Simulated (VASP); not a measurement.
Set up this calculation in VASP 6.6.1, as the native input.

| Quantity | Value |
| --- | --- |
| Task | relaxation of cell and atoms |
| Functional | PBE |
| Potentials or basis | VASP PAW PBE potentials, release 64 (Si, H_h, C_h) |
| Cutoff | 910 eV |
| k mesh | 6 × 10 × 6 |
| Occupations | gaussian, width 0.02 eV |
| Spin | no spin polarisation |
| Dipole correction | no |
| Further INCAR settings | ALGO = Normal; EDIFF = 1e-07; IBRION = 2; EDIFFG = -0.01; NSW = 100; ISIF = 3 |

The structure of SiHC lies in POSCAR:

```
SiHC
1.0
    5.3022258768      0.0000000000      0.0000000000
    0.0000000000      3.1024694765      0.0000000000
   -0.6272360853      0.0000000000      5.2900948562
Si H C
2 2 2
Direct
    0.5563011606      0.0000000000      0.8925245100
    0.4715233882      0.5000000000      0.3848801737
    0.2145284685      0.5000000000      0.7375020296
    0.8356327230      0.0000000000      0.8650663339
    0.4212980687      0.5000000000      0.7246101728
    0.5007161910      0.0000000000      0.2287501133
```

These files were run (other wordings do the same):

INCAR

```
SYSTEM = SiHC
  ALGO = Normal
  EDIFF = 1E-7
  EDIFFG = -0.01
  ENCUT = 910
  GGA = PE
  GGA_COMPAT = .FALSE.
  IBRION = 2
  ISIF = 3
  ISMEAR = 0
  LASPH = .TRUE.
  LCHARG = .FALSE.
  LREAL = .FALSE.
  LWAVE = .FALSE.
  NELM = 120
  NELMIN = 4
  NSW = 100
  PREC = Accurate
  SIGMA = 0.02
```

KPOINTS

```
k-points
0
G
  6 10 6
  0 0 0
```

Potentials or basis: VASP PAW PBE potentials, release 64 (Si, H_h, C_h).

Run with:

```sh
$ cat potpaw_PBE.64/Si/POTCAR potpaw_PBE.64/H_h/POTCAR potpaw_PBE.64/C_h/POTCAR > POTCAR
$ mpirun -np 1 vasp_std > vasp.out
```

Results of the run:

```yaml
Relaxed_volume: 14.49 Å³/atom
Relaxed_cell: a = 5.302 Å, b = 3.101 Å, c = 5.325 Å, α = 90.00°, β = 96.72°, γ = 90.00°
Space_group_after_relaxing_to_0.1_Å: Pm (No. 6)
Energy_gained_by_relaxing: 0.0 meV/atom
Ionic_steps: 6
Pressure_after_relaxing: 0.0 GPa
Largest_force_after_relaxing: 0.006 eV/Å
Band_gap_on_the_k_mesh: 1.60 eV (least direct gap 1.92 eV)
```

It took 15 min on 1 thread of Intel(R) Xeon(R) Platinum 8488C (Sapphire Rapids), with other jobs on the host, peak memory 0.53 GiB.
